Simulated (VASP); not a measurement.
# Na3HSe: single point with LDA

Na3HSe:

```
Se H Na
1.0
     4.74000    0.00000    0.00000
     0.00000    4.74000    0.00000
     0.00000    0.00000    4.74000
Se H Na
1 1 3
Direct
  0.00000 0.00000 0.00000
  0.50000 0.50000 0.50000
  0.50000 0.50000 0.00000
  0.50000 0.00000 0.50000
  0.00000 0.50000 0.50000
```

```yaml
Program: VASP 6.6.1
Task: single point
Functional: LDA
Potentials_or_basis: VASP PAW LDA potentials, release 64 (Se, H, Na_pv)
Cutoff: 500 eV
k_mesh: 4 × 4 × 4
Occupations: gaussian, width 0.05 eV
Spin: no spin polarisation
```

The pressure is -4.5 GPa and the band gap on the k mesh is 2.18 eV (least direct gap 2.32 eV).

Levels at points of the mesh, in eV from the valence-band top:
| k point | band 12 | band 13 | band 14 | band 15 | band 16 | band 17 |
| --- | --- | --- | --- | --- | --- | --- |
| (0.00, 0.00, 0.00) | -0.30 | -0.30 | -0.30 | 3.63 | 4.74 | 4.74 |
| (0.50, 0.00, 0.00) | -0.46 | -0.13 | -0.13 | 2.18 | 5.26 | 5.26 |
| (0.50, 0.50, 0.00) | -1.45 | -1.45 | 0.00 | 4.41 | 5.18 | 5.18 |
| (0.50, 0.50, 0.50) | -1.05 | -1.05 | -1.05 | 3.08 | 3.08 | 3.08 |

It took 14 s on 1 thread of Intel Xeon 8481C, on a shared host, peak memory 0.18 GiB.

Caveat: the cell stands under tension. A k mesh can miss the band edges.
